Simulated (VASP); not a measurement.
Crystal: Be3Te.

```
CELL_PARAMETERS angstrom
3.91815 0.00000 0.00000
-1.95907 3.39322 0.00000
0.00000 0.00000 4.18399
ATOMIC_POSITIONS crystal
Be 0.00000 0.00000 0.50000
Be 0.33333 0.66667 0.00000
Be 0.66667 0.33333 0.00000
Te 0.00000 0.00000 0.00000
```

The cell was generated, and may not be a known phase.

- Program: VASP 6.6.1
- Task: relaxation of cell and atoms
- Functional: PBE
- Potentials or basis: VASP PAW PBE potentials, release 64 (Be, Te)
- Cutoff: 600 eV
- k mesh: 6 × 6 × 5
- Occupations: gaussian, width 0.2 eV
- Spin: no spin polarisation

At the start: pressure 37.7 GPa; volume 13.91 Å³/atom.

Question: How do energy, volume and symmetry change on relaxing?

Answer: Over 6 steps the energy falls by 569.3 meV/atom and the volume is 20.82 Å³/atom (+49.7 %); space group P6/mmm (No. 191, to 0.1 Å) before and after.

Step by step:
```
step  energy change (eV)  largest force (eV/Å)  pressure (GPa)  volume (Å³)
   1              0.0000                0.0000           37.74        55.63
   2             -2.2418                0.0000           -1.43        86.39
   3             -2.2567                0.0000            0.44        82.10
   4             -2.2579                0.0000            0.00        83.02
   5             -2.2746                0.0000           -0.06        83.20
   6             -2.2773                0.0000            0.00        83.30
```

Final structure:
```xyz
4
Lattice="4.4352 0.0000 0.0000 -2.2176 3.8410 0.0000 0.0000 0.0000 4.8897" Properties=species:S:1:pos:R:3 pbc="T T T"
Be    0.0000    0.0000    2.4449
Be    0.0000    2.5607    0.0000
Be    2.2176    1.2803    0.0000
Te    0.0000    0.0000    4.8897
```

Caveat: the volume moved by over 15 % at a fixed basis, so the end points are rough.

Timing: the PBE cell relaxation behind this (4 atoms in its input) took 64 s of wall time on one MPI rank of Intel Xeon 8481C. Launch command: `mpirun -np 1 vasp_std > vasp.out`. The host was shared with other jobs, which can slow a run.
